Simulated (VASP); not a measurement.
# Sc3Al (R-3m) in VASP: single point with PBE

Aim: the single point of Sc3Al with PBE.

Everything below comes from runs of VASP 6.6.1. Logs are shortened: lines on timing, memory, paths and dates and some standing lists are left out, and cuts for length are marked.

## (1) The cell of the first run

It takes space group R-3m (No. 166, trigonal). The conventional cell has a = 4.648 Å, b = 4.648 Å, c = 12.647 Å, α = 90.00°, β = 90.00°, γ = 120.00°. Within 3.7 Å of Sc (site symmetry -3m) lie 8 Sc at 2.75 to 3.63 Å and 6 Al at 3.41 Å. Within 3.7 Å of Sc (site symmetry 3m) lie 4 Al at 2.69 to 3.09 Å and 7 Sc at 2.75 to 3.63 Å. Al (site symmetry -3m) has 14 Sc at 2.69 to 3.41 Å within 3.5 Å.

The cell was built from a structure type or drawn by symmetry, and may not be a known phase.

## (2) Single point, PBE

INCAR reads:

```
SYSTEM = Sc3Al
PREC = Accurate
ENCUT = 520
EDIFF = 1E-6
ISMEAR = 0
SIGMA = 0.1
LREAL = .False.
LASPH = .True.
NELM = 60
ALGO = Fast
ISIF = 2
LWAVE = .False.
LCHARG = .True.
GGA = PE
LELF = .True.
LVHAR = .True.
NBANDS = 26
```

KPOINTS reads:

```
regular mesh
0
Gamma
  6 6 6
  0 0 0
```

POSCAR reads:

```
Sc3Al
1.0
    2.3240799800      1.3418082000      4.2156043000
   -2.3240799800      1.3418082000      4.2156043000
    0.0000000000     -2.6836164100      4.2156043000
Sc Al
3 1
Direct
    0.5000000000      0.5000000000      0.5000000000
    0.7871972900      0.7871972900      0.7871972900
    0.2128027100      0.2128027100      0.2128027100
    0.0000000000      0.0000000000      0.0000000000
```

Potentials or basis: VASP PAW PBE potentials, release 64 (Sc_sv, Al).

Started as:

```
$ cat potpaw_PBE.64/Sc_sv/POTCAR potpaw_PBE.64/Al/POTCAR > POTCAR
$ mpirun -np 1 vasp_std > vasp.out
```

OUTCAR:

```text
SYSTEM = Sc3Al
   PREC = Accurate
   ENCUT = 520
   EDIFF = 1E-6
   ISMEAR = 0
   LREAL = .False.
   LASPH = .True.
   NELM = 60
   ISIF = 2
   GGA = PE

 ion  position               nearest neighbor table
   1  0.500  0.500  0.500-   3 2.75   3 2.75   2 2.75   2 2.75   3 2.75   2 2.75
   2  0.787  0.787  0.787-   4 2.69   1 2.75   1 2.75   1 2.75   3 2.93   3 2.93   3 2.93   4 3.09
                             4 3.09   4 3.09
   3  0.213  0.213  0.213-   4 2.69   1 2.75   1 2.75   1 2.75   2 2.93   2 2.93   2 2.93   4 3.09
                             4 3.09   4 3.09
   4  0.000  0.000  0.000-   2 2.69   3 2.69   2 3.09   2 3.09   3 3.09   3 3.09   2 3.09   3 3.09

  LATTYP: Found a trigonal (rhomboedric) cell.
 ALAT       =     4.9973109382
 COS(alpha) =     0.5674270184

  Lattice vectors:

 A1 = (   2.3240799800,   1.3418082000,   4.2156043000)
 A2 = (  -2.3240799800,   1.3418082000,   4.2156043000)
 A3 = (   0.0000000000,  -2.6836164100,   4.2156043000)

Analysis of symmetry for initial positions (statically):
=====================================================================
 Subroutine PRICEL returns:
 Original cell was already a primitive cell.

 Routine SETGRP: Setting up the symmetry group for a
 trigonal (rhombohedral) supercell.

 Subroutine GETGRP returns: Found 12 space group operations
 (whereof 12 operations were pure point group operations)
 out of a pool of 12 trial point group operations.

The static configuration has the point symmetry D_3d.

Analysis of symmetry for dynamics (positions and initial velocities):
=====================================================================
 Subroutine PRICEL returns:
 Original cell was already a primitive cell.

 Routine SETGRP: Setting up the symmetry group for a
 trigonal (rhombohedral) supercell.

 Subroutine GETGRP returns: Found 12 space group operations
 (whereof 12 operations were pure point group operations)
 out of a pool of 12 trial point group operations.

The dynamic configuration has the point symmetry D_3d.

 Subroutine INISYM returns: Found 12 space group operations
 (whereof 12 operations are pure point group operations),
 and found     1 'primitive' translations

----------------------------------------------------------------------------------------

                                     Primitive cell

  volume of cell :      78.8774

[... 86 lines left out ...]
   ISPIN  =      1    spin polarized calculation?
   LNONCOLLINEAR =      F non collinear calculations
   LSORBIT =      F    spin-orbit coupling
   LASPH  =      T    aspherical Exc in radial PAW
   ENCUT  =  520.0 eV  38.22 Ry    6.18 a.u.   9.29  9.29  9.29*2*pi/ulx,y,z
   NELM   =     60;   NELMIN=  2; NELMDL= -5     # of ELM steps
   EDIFF  = 0.1E-05   stopping-criterion for ELM
   LREAL  =      F    real-space projection
   EDIFFG = 0.1E-04   stopping-criterion for IOM
   NSW    =      0    number of steps for IOM
   IBRION =     -1    ionic relax: 0-MD 1-quasi-New 2-CG
   NFREE  =      0    steps in history (QN), initial steepest desc. (CG)
   ISIF   =      2    stress and relaxation
   ISYM   =      2    0-nonsym 1-usesym 2-fastsym
   POTIM  = 0.5000    time-step for ionic-motion
   TEBEG  =    0.0;   TEEND  =   0.0 temperature during run
   PSTRESS=    0.0 pullay stress
   NELECT =      36.0000    total number of electrons
   NUPDOWN=      -1.0000    fix difference up-down
   EMIN   =  10.00;   EMAX   =-10.00  energy-range for DOS
   EFERMI =   0.00;   METHOD = LEGACY
   ISMEAR =     0;   SIGMA  =   0.10  broadening in eV -4-tet -1-fermi 0-gaus
   EFERMI_NEDOS =   21; number of points for ismear=-14 and -15
   IALGO  =     68    algorithm
   IMIX   =      4    mixing-type and parameters
     AMIX     =   0.40;   BMIX     =  1.00
     AMIX_MAG =   1.60;   BMIX_MAG =  1.00
  volume/ion in A,a.u.               =      19.72       133.07
  Fermi-wavevector in a.u.,A,eV,Ry     =   1.260448  2.381901 21.615959  1.588728
  Thomas-Fermi vector in A             =   2.393957
   LORBIT       =      0    0 simple, 1 ext, 2 COOP (PROOUT), +10 PAW based schemes
   GGA     = PE    functional components
   LHFCALC =     F    Hartree Fock is set to
   AEXX    =    0.0000 exact exchange contribution
   IVDW    =     0    specifies the selected vdW correction
   LEPSILON=     F    determine dielectric tensor
   LRPA    =     F    only Hartree local field effects (RPA)
 non-spin polarized calculation
 RMM-DIIS sequential band-by-band and
 Gauss-broadening in eV      SIGMA  =   0.10
  energy-cutoff  :      520.00
  volume of cell :       78.88
 maximum number of plane-waves:      2143
 NGX is ok and might be reduce to    40
   NGX = 19   NGY = 19   NGZ = 19

 number of electron      35.9999995 magnetization

 Free energy of the ion-electron system (eV)
  ---------------------------------------------------
  ext. energy  EPLUGINS =         0.00000000
  ---------------------------------------------------
  free energy    TOTEN  =       -21.47369942 eV

  energy without entropy =      -21.45391276  energy(sigma->0) =      -21.46380609

 E-fermi :   5.3054     XC(G=0): -10.4112

 val. band max:        5.2974620436   @ k =   0.5000   0.5000   0.0000
 cond. band min:       5.3421549336   @ k =  -0.3333   0.1667  -0.0000
 fundamental gap:      0.0446928901
 Fermi energy:         5.3053734318

 k-point     1 :       0.0000    0.0000    0.0000
  band No.  band energies     occupation
      1     -43.8378      2.00000
      2     -43.4641      2.00000
      3     -43.4326      2.00000
      4     -22.7849      2.00000
      5     -22.7849      2.00000
      6     -22.4295      2.00000
[... 685 lines left out ...]
     25       8.2810      0.00000
     26       8.3291      0.00000

 [... further k-points ...]
[... 5 lines left out ...]
  --------------------------------------------------------------------------------------
  -------------------------------------------------------------------------------------
  Total        7.8890347      7.8890347      3.2783967      0.0000000     -0.0000000      0.0000000
  in kB      160.2440263    160.2440266     66.5916061      0.0000000     -0.0000001      0.0000000
  external PRESSURE =     129.0265530 kB  Pullay stress =       0.0000000 kB

 VOLUME and BASIS-vectors are now :
 -----------------------------------------------------------------------------
  energy-cutoff  :      520.00
  volume of cell :       78.88
      direct lattice vectors                 reciprocal lattice vectors
     2.324079980  1.341808200  4.215604300     0.215138896  0.124210499  0.079071305
    -2.324079980  1.341808200  4.215604300    -0.215138896  0.124210499  0.079071305
     0.000000000 -2.683616410  4.215604300     0.000000000 -0.248420998  0.079071305

 POSITION                                       TOTAL-FORCE (eV/Angst)
 -----------------------------------------------------------------------------------
      0.00000     -0.00000      6.32341         0.000000      0.000000     -0.000000
      0.00000     -0.00000      9.95554         0.000000      0.000000     -2.641596
      0.00000     -0.00000      2.69128         0.000000     -0.000000      2.641596
      0.00000      0.00000      0.00000         0.000000      0.000000     -0.000000
 -----------------------------------------------------------------------------------
    total drift:                                0.000000      0.000000      0.000000

  FREE ENERGIE OF THE ION-ELECTRON SYSTEM (eV)
  ---------------------------------------------------
  free  energy   TOTEN  =       -21.4736994224 eV

  energy  without entropy=      -21.4539127624  energy(sigma->0) =      -21.46380609
```

stdout:

```text
POSCAR found type information on POSCAR ScAl
 POSCAR found :  2 types and       4 ions
 scaLAPACK will be used
 LDA part: xc-table for (Slater+PW92), standard interpolation
 POSCAR, INCAR and KPOINTS ok, starting setup
 FFT: planning ... GRIDC
 FFT: planning ... GRID_SOFT
 FFT: planning ... GRID
 WAVECAR not read
 entering main loop
```

Wall time 3.1 min (1 thread of AMD EPYC 7R43 (Zen 3), shared host); peak memory 0.23 GiB.

Results:

| Item | Value |
| --- | --- |
| Free energy | -21.4737 eV |
| Pressure | 12.9 GPa |
| Largest force | 2.642 eV/Å |
| Band gap on the k mesh | zero (bands 18 and 19 overlap by 0.79 eV) |

Forces in eV/Å, atoms in the order of the input:
```
Sc   0.000  0.000  0.000
Sc   0.000  0.000 -2.642
Sc   0.000  0.000  2.642
Al   0.000  0.000  0.000
```

Caveat: the cell stands under pressure; forces of over 1 eV/Å act on the atoms, so gaps and moduli don't describe the material at rest.
